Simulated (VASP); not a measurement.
# As in VASP: single point with PBE+D3(BJ)

Aim: the single point of As with PBE+D3(BJ).

All numbers are computed with VASP 6.6.1; they aren't measurements. Logs are shortened: lines on timing, memory, paths and dates and some standing lists are left out, and cuts for length are marked.

### Step 1. The cell of the first run

The cell holds a sheet with vacuum, 2 atoms: a = 3.571 Å, b = 3.571 Å, c = 26.600 Å, α = 90.00°, β = 90.00°, γ = 120.00°.

### Step 2. Single point, PBE+D3(BJ)

File INCAR:

```
PREC     = Accurate       # precision mode
ENCUT    = 400            # plane-wave cutoff, eV
EDIFF    = 1E-6           # SCF threshold, eV
ISMEAR   = 0              # smearing method
SIGMA    = 0.03           # smearing width, eV
LREAL    = False          # projectors in reciprocal space
LASPH    = True           # aspherical terms in the spheres
NELM     = 120            # most SCF steps
ALGO     = Normal         # electronic algorithm
ISIF     = 2              # what is computed and relaxed
LWAVE    = False          # write WAVECAR
LCHARG   = False          # write CHGCAR
LDIPOL   = True         
IDIPOL   = 3            
DIPOL    = 0.5 0.5 0.289
GGA      = PE             # functional
IVDW     = 12             # dispersion correction
NBANDS   = 12             # bands
GGA_COMPAT= False        
NELMDL   = -8
```

File KPOINTS:

```
Automatic mesh
0
Gamma
  12 12 1
```

File POSCAR:

```
As
1.0
    3.5708954835      0.0000000000      0.0000000000
   -1.7854477418      3.0924862030      0.0000000000
    0.0000000000      0.0000000000     26.6000000028
As
2
Direct
    0.3333333333      0.6666666667      0.2631908327
    0.6666666667      0.3333333333      0.3157565357
```

Potentials or basis: VASP PAW PBE potentials, release 64 (As).

On the command line:

```
$ cat potpaw_PBE.64/As/POTCAR > POTCAR
$ mpirun -np 1 vasp_std > vasp.out
```

OUTCAR:

```text
PREC = Accurate
   ENCUT = 400
   EDIFF = 1E-6
   ISMEAR = 0
   LREAL = False
   LASPH = True
   NELM = 120
   ISIF = 2
   GGA = PE
   IVDW = 12
   NELMDL = -8
 IVDW          = 12

 ion  position               nearest neighbor table
   1  0.333  0.667  0.263-   2 2.49   2 2.49   2 2.49
   2  0.667  0.333  0.316-   1 2.49   1 2.49   1 2.49

  LATTYP: Found a hexagonal cell.
 ALAT       =     3.5708954835
 C/A-ratio  =     7.4491118896

  Lattice vectors:

 A1 = (   3.5708954835,   0.0000000000,   0.0000000000)
 A2 = (  -1.7854477418,   3.0924862030,   0.0000000000)
 A3 = (   0.0000000000,   0.0000000000,  26.6000000028)

Analysis of symmetry for initial positions (statically):
=====================================================================
 Subroutine PRICEL returns:
 Original cell was already a primitive cell.

 Routine SETGRP: Setting up the symmetry group for a
 hexagonal supercell.

 Subroutine GETGRP returns: Found 12 space group operations
 (whereof  6 operations were pure point group operations)
 out of a pool of 24 trial point group operations.

The static configuration has the point symmetry C_3v.
 The point group associated with its full space group is D_3d.

Analysis of symmetry for dynamics (positions and initial velocities):
=====================================================================
 Subroutine PRICEL returns:
 Original cell was already a primitive cell.

 Routine SETGRP: Setting up the symmetry group for a
 hexagonal supercell.

 Subroutine GETGRP returns: Found 12 space group operations
 (whereof  6 operations were pure point group operations)
 out of a pool of 24 trial point group operations.

The dynamic configuration has the point symmetry C_3v.
 The point group associated with its full space group is D_3d.

 Subroutine INISYM returns: Found 12 space group operations
 (whereof  6 operations are pure point group operations),
 and found     1 'primitive' translations

----------------------------------------------------------------------------------------

                                     Primitive cell

  volume of cell :     293.7423

  direct lattice vectors                    reciprocal lattice vectors
     3.570895484  0.000000000  0.000000000     0.280041800  0.161682209  0.000000000
    -1.785447742  3.092486203  0.000000000     0.000000000  0.323364418  0.000000000
     0.000000000  0.000000000 26.600000003     0.000000000  0.000000000  0.037593985

  length of vectors
     3.570895484  3.570895484 26.600000003     0.323364418  0.323364418  0.037593985

  position of ions in fractional coordinates (direct lattice)
     0.333333333  0.666666667  0.263190833
     0.666666667  0.333333333  0.315756536

  ion indices of the primitive-cell ions
   primitive index   ion index
                 1           1
                 2           2

----------------------------------------------------------------------------------------

 KPOINTS: Automatic mesh

Automatic generation of k-mesh.
 Grid dimensions read from file:
 generate k-points for:   12   12    1

 Generating k-lattice:

  Cartesian coordinates                     Fractional coordinates (reciprocal lattice)
     0.023336817  0.013473517  0.000000000     0.083333333  0.000000000  0.000000000
     0.000000000  0.026947035  0.000000000     0.000000000  0.083333333  0.000000000
     0.000000000  0.000000000  0.037593985     0.000000000  0.000000000  1.000000000

  Length of vectors
     0.026947035  0.026947035  0.037593985

  Shift w.r.t. Gamma in fractional coordinates (k-lattice)
     0.000000000  0.000000000  0.000000000

 Subroutine IBZKPT returns following result:
 ===========================================

 Found     19 irreducible k-points:

 Following reciprocal coordinates:
            Coordinates               Weight
  0.000000  0.000000  0.000000      1.000000
  0.083333  0.000000  0.000000      6.000000
  0.166667  0.000000  0.000000      6.000000
  0.250000  0.000000  0.000000      6.000000
  0.333333  0.000000  0.000000      6.000000
  0.416667 -0.000000  0.000000      6.000000
[... 11 lines left out ...]
  0.333333  0.250000  0.000000     12.000000
  0.333333  0.333333  0.000000      2.000000
   k-points           NKPTS =     19   k-points in BZ     NKDIM =     19   number of bands    NBANDS=     12
   number of dos      NEDOS =    301   number of ions     NIONS =      2
   total plane-waves  NPLWV = 103680
   dimension x,y,z NGX =    24 NGY =   24 NGZ =  180
   dimension x,y,z NGXF=    48 NGYF=   48 NGZF=  360
   ions per type =               2
   NGX,Y,Z   is equivalent  to a cutoff of  11.17, 11.17, 11.25 a.u.
   NGXF,Y,Z  is equivalent  to a cutoff of  22.35, 22.35, 22.50 a.u.
 SYSTEM =  unknown system
   PREC   = accura    normal or accurate (medium, high low for compatibility)
   ISTART =      0    job   : 0-new  1-cont  2-samecut
   ICHARG =      2    charge: 1-file 2-atom 10-const
   ISPIN  =      1    spin polarized calculation?
   LNONCOLLINEAR =      F non collinear calculations
   LSORBIT =      F    spin-orbit coupling
   LASPH  =      T    aspherical Exc in radial PAW
   ENCUT  =  400.0 eV  29.40 Ry    5.42 a.u.   5.82  5.82 43.38*2*pi/ulx,y,z
   NELM   =    120;   NELMIN=  2; NELMDL= -8     # of ELM steps
   EDIFF  = 0.1E-05   stopping-criterion for ELM
   LREAL  =      F    real-space projection
   EDIFFG = 0.1E-04   stopping-criterion for IOM
   NSW    =      0    number of steps for IOM
   IBRION =     -1    ionic relax: 0-MD 1-quasi-New 2-CG
   NFREE  =      0    steps in history (QN), initial steepest desc. (CG)
   ISIF   =      2    stress and relaxation
   ISYM   =      2    0-nonsym 1-usesym 2-fastsym
   POTIM  = 0.5000    time-step for ionic-motion
   TEBEG  =    0.0;   TEEND  =   0.0 temperature during run
   PSTRESS=    0.0 pullay stress
   NELECT =      10.0000    total number of electrons
   NUPDOWN=      -1.0000    fix difference up-down
   EMIN   =  10.00;   EMAX   =-10.00  energy-range for DOS
   EFERMI =   0.00;   METHOD = LEGACY
   ISMEAR =     0;   SIGMA  =   0.03  broadening in eV -4-tet -1-fermi 0-gaus
   EFERMI_NEDOS =   21; number of points for ismear=-14 and -15
   IALGO  =     38    algorithm
   IMIX   =      4    mixing-type and parameters
     AMIX     =   0.40;   BMIX     =  1.00
     AMIX_MAG =   1.60;   BMIX_MAG =  1.00
  volume/ion in A,a.u.               =     146.87       991.14
  Fermi-wavevector in a.u.,A,eV,Ry     =   0.530582  1.002655  3.830277  0.281517
  Thomas-Fermi vector in A             =   1.553210
   LORBIT       =      0    0 simple, 1 ext, 2 COOP (PROOUT), +10 PAW based schemes
   GGA     = PE    functional components
   LHFCALC =     F    Hartree Fock is set to
   AEXX    =    0.0000 exact exchange contribution
   IVDW    =    12    specifies the selected vdW correction
   LEPSILON=     F    determine dielectric tensor
   LRPA    =     F    only Hartree local field effects (RPA)
 non-spin polarized calculation
 Gauss-broadening in eV      SIGMA  =   0.03
  energy-cutoff  :      400.00
  volume of cell :      293.74
 maximum number of plane-waves:      5380
 NGX is ok and might be reduce to    24

 dipolmoment           0.000000      0.000000     -0.000005 electrons x Angstroem

 number of electron      10.0000000 magnetization

 dipolmoment           0.000000      0.000000      0.000000 electrons x Angstroem

 Free energy of the ion-electron system (eV)
  ---------------------------------------------------
  ext. energy  EPLUGINS =         0.00000000
  ---------------------------------------------------
  free energy    TOTEN  =        -9.32823577 eV

  energy without entropy =       -9.32823577  energy(sigma->0) =       -9.32823577

 E-fermi :  -3.6550     XC(G=0):  -1.9859

 val. band max:       -3.8443034203   @ k =   0.0000   0.0000   0.0000
 cond. band min:      -2.2958162142   @ k =   0.3333   0.0000   0.0000
 fundamental gap:      1.5484872062
 Fermi energy:        -3.6550155797

 k-point     1 :       0.0000    0.0000    0.0000
  band No.  band energies     occupation
      1     -17.5281      2.00000
      2     -11.1285      2.00000
      3      -4.5395      2.00000
      4      -3.8443      2.00000
      5      -3.8443      2.00000
      6      -1.8090      0.00000
      7      -0.3275      0.00000
      8      -0.3275      0.00000
      9       0.9148      0.00000
     10       1.1717      0.00000
     11       1.6022      0.00000
     12       1.9050      0.00000

 k-point     2 :       0.0833    0.0000    0.0000
  band No.  band energies     occupation
      1     -17.4334      2.00000
      2     -11.1095      2.00000
      3      -4.7608      2.00000
      4      -4.4907      2.00000
      5      -4.0591      2.00000
      6      -1.2059      0.00000
      7      -0.4274      0.00000
      8      -0.1105      0.00000
      9       1.0552      0.00000
     10       1.2844      0.00000
     11       1.7113      0.00000
     12       2.0177      0.00000

 k-point     3 :       0.1667    0.0000    0.0000
  band No.  band energies     occupation
      1     -17.1521      2.00000
      2     -11.1001      2.00000
      3      -6.1305      2.00000
      4      -4.5333      2.00000
      5      -4.3812      2.00000
      6      -1.5926      0.00000
      7       0.2811      0.00000
      8       0.3100      0.00000
      9       1.4009      0.00000
     10       1.6361      0.00000
     11       2.0356      0.00000
     12       2.3441      0.00000

 k-point     4 :       0.2500    0.0000    0.0000
  band No.  band energies     occupation
      1     -16.6942      2.00000
      2     -11.2665      2.00000
      3      -7.1848      2.00000
      4      -5.0329      2.00000
      5      -4.3649      2.00000
      6      -2.1605      0.00000
      7       0.4715      0.00000
      8       0.6052      0.00000
      9       1.7516      0.00000
     10       2.1645      0.00000
     11       2.5713      0.00000
     12       2.8509      0.00000

 k-point     5 :       0.3333    0.0000    0.0000
  band No.  band energies     occupation
      1     -16.0859      2.00000
      2     -11.8102      2.00000
      3      -7.6163      2.00000
      4      -5.4376      2.00000
      5      -4.6881      2.00000
      6      -2.2958      0.00000
      7      -0.0508      0.00000
      8       0.6957      0.00000
      9       2.4331      0.00000
     10       2.6371      0.00000
     11       3.2436      0.00000
     12       3.5952      0.00000
[... 153 lines left out ...]
      1     -14.7282      2.00000
      2     -13.1792      2.00000
      3      -7.7313      2.00000
      4      -6.4106      2.00000
      5      -5.5204      2.00000
      6      -1.2718      0.00000
      7      -0.1867      0.00000
      8       0.2822      0.00000
      9       2.8939      0.00000
     10       4.8202      0.00000
     11       4.9365      0.00000
     12       5.1656      0.00000

 k-point    17 :       0.2500    0.2500    0.0000
  band No.  band energies     occupation
      1     -15.1805      2.00000
      2     -12.6095      2.00000
      3      -7.7039      2.00000
      4      -6.9123      2.00000
      5      -4.9880      2.00000
      6      -1.3084      0.00000
      7      -0.4134      0.00000
      8       1.0824      0.00000
      9       3.6269      0.00000
     10       3.6455      0.00000
     11       4.2570      0.00000
     12       4.6009      0.00000

 k-point    18 :       0.3333    0.2500    0.0000
  band No.  band energies     occupation
      1     -14.5243      2.00000
      2     -13.2722      2.00000
      3      -8.1243      2.00000
      4      -6.4185      2.00000
      5      -5.4891      2.00000
      6      -1.7055      0.00000
      7       0.1951      0.00000
      8       0.8232      0.00000
      9       3.8921      0.00000
     10       4.4760      0.00000
     11       4.6946      0.00000
     12       5.2272      0.00000

 k-point    19 :       0.3333    0.3333    0.0000
  band No.  band energies     occupation
      1     -13.8806      2.00000
      2     -13.8806      2.00000
      3      -8.3641      2.00000
      4      -5.9327      2.00000
      5      -5.9327      2.00000
      6      -1.9603      0.00000
      7       0.6905      0.00000
      8       0.6905      0.00000
      9       4.1904      0.00000
     10       5.1260      0.00000
     11       5.1260      0.00000
     12       5.9012      0.00000

------------------------ aborting loop because EDIFF is reached ----------------------------------------

 vacuum level on the upper side and lower side of the slab       (xc-potential included)        -0.008        -0.008

 Edisp (eV)   -0.42372

 E8    (eV) :    -0.1923

  FORCE on cell =-STRESS in cart. coord.  units (eV):
  Direction    XX          YY          ZZ          XY          YZ          ZX
  --------------------------------------------------------------------------------------
  -------------------------------------------------------------------------------------
  Total       0.07151     0.07151     0.11801    -0.00000     0.00000     0.00000
  in kB       0.39006     0.39006     0.64368    -0.00000     0.00000     0.00000
  external pressure =        0.47 kB  Pullay stress =        0.00 kB

 VOLUME and BASIS-vectors are now :
 -----------------------------------------------------------------------------
  energy-cutoff  :      400.00
  volume of cell :      293.74
      direct lattice vectors                 reciprocal lattice vectors
     3.570895484  0.000000000  0.000000000     0.280041800  0.161682209  0.000000000
    -1.785447742  3.092486203  0.000000000     0.000000000  0.323364418  0.000000000
     0.000000000  0.000000000 26.600000003     0.000000000  0.000000000  0.037593985

 POSITION                                       TOTAL-FORCE (eV/Angst)
 -----------------------------------------------------------------------------------
     -0.00000      2.06166      7.00088         0.000000     -0.000000     -0.089798
      1.78545      1.03083      8.39912         0.000000      0.000000      0.089798
 -----------------------------------------------------------------------------------
    total drift:                                0.000000     -0.000000      0.000002

  FREE ENERGIE OF THE ION-ELECTRON SYSTEM (eV)
  ---------------------------------------------------
  free  energy   TOTEN  =        -9.7519606640 eV

  energy  without entropy=       -9.7519606640  energy(sigma->0) =       -9.75196066

 vacuum level on the upper side and lower side of the slab         1.430         1.429
```

It took 38 s on 1 thread of Intel Xeon 8481C, shared host; peak memory 0.3 GiB.

What came out:

```
Free energy                : -9.7520 eV
Largest force              : 0.090 eV/Å
Band gap on the k mesh     : 1.55 eV (least direct gap 2.04 eV)
Dispersion energy per atom : -0.212 eV
```

Forces on the atoms (eV/Å):
```
As   0.000  0.000 -0.090
As   0.000  0.000  0.090
```
